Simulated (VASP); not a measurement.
Ta3Os: single point with LDA

Crystal: Ta3Os.

```
CELL_PARAMETERS angstrom
0.00000 3.19937 3.19937
3.19937 0.00000 3.19937
3.19937 3.19937 0.00000
ATOMIC_POSITIONS crystal
Os 0.00000 0.00000 0.00000
Ta 0.50000 0.50000 0.50000
Ta 0.25000 0.25000 0.25000
Ta 0.75000 0.75000 0.75000
```

- Program: VASP 6.6.1
- Task: single point
- Functional: LDA
- Potentials or basis: VASP PAW LDA potentials, release 64 (Os, Ta_pv)
- Cutoff: 600 eV
- k mesh: 6 × 6 × 6
- Occupations: fermi-dirac, width 0.05 eV
- Spin: no spin polarisation
- Dipole correction: no
- Further INCAR settings: ALGO = Normal; EDIFF = 1e-06; NBANDS = 28

| Item | Value |
| --- | --- |
| Pressure | -4.3 GPa |
| Band gap on the k mesh | zero (an odd number of electrons rules out a gap without spin polarisation) |

Levels at points of the mesh, in eV from the Fermi level:
| k point | band 17 | band 18 | band 19 | band 20 | band 21 | band 22 | band 23 | band 24 |
| --- | --- | --- | --- | --- | --- | --- | --- | --- |
| (0.00, 0.00, 0.00) | -2.01 | -2.01 | -0.23 | -0.23 | -0.23 | 1.47 | 1.47 | 4.51 |
| (0.50, 0.00, 0.00) | -2.47 | -2.47 | -2.02 | -1.60 | -1.60 | 2.02 | 2.02 | 2.96 |
| (0.50, 0.50, 0.00) | -1.63 | -0.19 | -0.19 | 0.64 | 0.64 | 0.74 | 1.33 | 1.54 |

Wall time 47 s on 1 thread of Intel Xeon 8481C, on a shared host, peak memory 0.19 GiB.

Caveat: the cell stands under tension; spin-orbit coupling is left out, which moves the levels of the heavy elements.
